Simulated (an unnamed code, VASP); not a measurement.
## One calculation of Fe, two programs

```
Fe
1.0
     0.00000    1.94174    1.96511
     1.49844    0.00000    1.96511
     1.49844    1.94174    0.00000
Fe
1
Direct
  0.00000 0.00000 0.00000
```

Alike in both runs: functional PBEsol-based screened hybrid with a share of 0.25 of exact exchange and HFSCREEN = 0.207; k mesh 7 × 7 × 7; occupations fermi-dirac, width 0.05 eV; collinear spin.

```csv
,VASP,unnamed code
version,VASP 6.6.1,unnamed code
potentials or method,"VASP PAW PBE potentials, release 64 (Fe_sv)",unnamed-code PAW
plane-wave cutoff (eV),510,420
valence electrons in the cell,16,16
task,single point,band structure
```

The unnamed code gave:

* gap on the k mesh at the Fermi level (eV): none
* net moment per atom (μB): 2.87
* size of the moment on the site where the two differ most (μB): 3.04

What did VASP give for the same quantities?

gap on the k mesh at the Fermi level (eV): none; net moment per atom (μB): 2.87; size of the moment on the site where the two differ most (μB): 3.02.

VASP's potentials were made for PBE, not for PBEsol-based screened hybrid. Site moments also hang on the region over which each program counts them. A gap of «none» marks a metal or a gap that the smearing closes.

The k mesh is coarse, so the values compare programs but aren't converged. Noted on the unnamed code's run: the magnetic or orbital state may not be the lowest.

How long it took:

- unnamed code: 82 s of wall time on 1 NVIDIA H100 GPU, with 2 threads of an AMD EPYC 7R13 (Zen 3).

Each time is that of a single run on a shared host, so it is rough. A time includes anything else that the run computed. The unnamed code was a development build. These times show the scale of the cost.
